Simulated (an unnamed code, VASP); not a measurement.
## CaB6: VASP beside the unnamed code

```
Ca B
1.0
     2.52706    1.45900    4.53600
    -2.52706    1.45900    4.53600
     0.00000   -2.91800    4.53600
Ca B
1 6
Direct
  0.97350 0.97350 0.97350
  0.14054 0.80649 0.47351
  0.47351 0.14054 0.80649
  0.80649 0.47351 0.14054
  0.47351 0.80649 0.14054
  0.80649 0.14054 0.47351
  0.14054 0.47351 0.80649
```

Alike in both runs: functional PBE; k mesh 4 × 4 × 4; occupations gaussian, width 0.2 eV; no spin polarisation.

The unnamed code relaxed the structure, and its values are those at the end. VASP's run is a single point on that final structure, the one shown.

|  | VASP | unnamed code |
| --- | --- | --- |
| version | VASP 6.6.1 | unnamed code |
| potentials or method | VASP PAW PBE potentials, release 64 (Ca_sv, B) | scalar-relativistic, plane waves, PAW |
| plane-wave cutoff (eV) | 500 | 420 |
| valence electrons in the cell | 28 | 28 |

```csv
,VASP,unnamed code,unnamed code less VASP
gap on the k mesh at the Fermi level (eV),none,none,-
pressure (GPa),0.0,-0.1,-0.08
```

A gap of «none» marks a metal or a gap that the smearing closes.

The k mesh is coarse, so the values compare programs but aren't converged.

Run times:

|  | VASP | unnamed code |
| --- | --- | --- |
| wall time | not given | 20 s |
| run on | 1 core | 1 thread |
| processor | Intel Xeon 8259CL | Intel Xeon at 2.3 GHz |
| launch command | `mpirun -np 1 vasp_std > vasp.out` | `dft run input.yaml --threads 1 --pin off --max-ram 2560MiB --backend cpu --events-out ev --progress --plain --runs-dir out` |

Each time is that of a single run on a shared host, so it is rough. The unnamed code's time covers its whole relaxation, of 13 steps. The unnamed code was a development build.
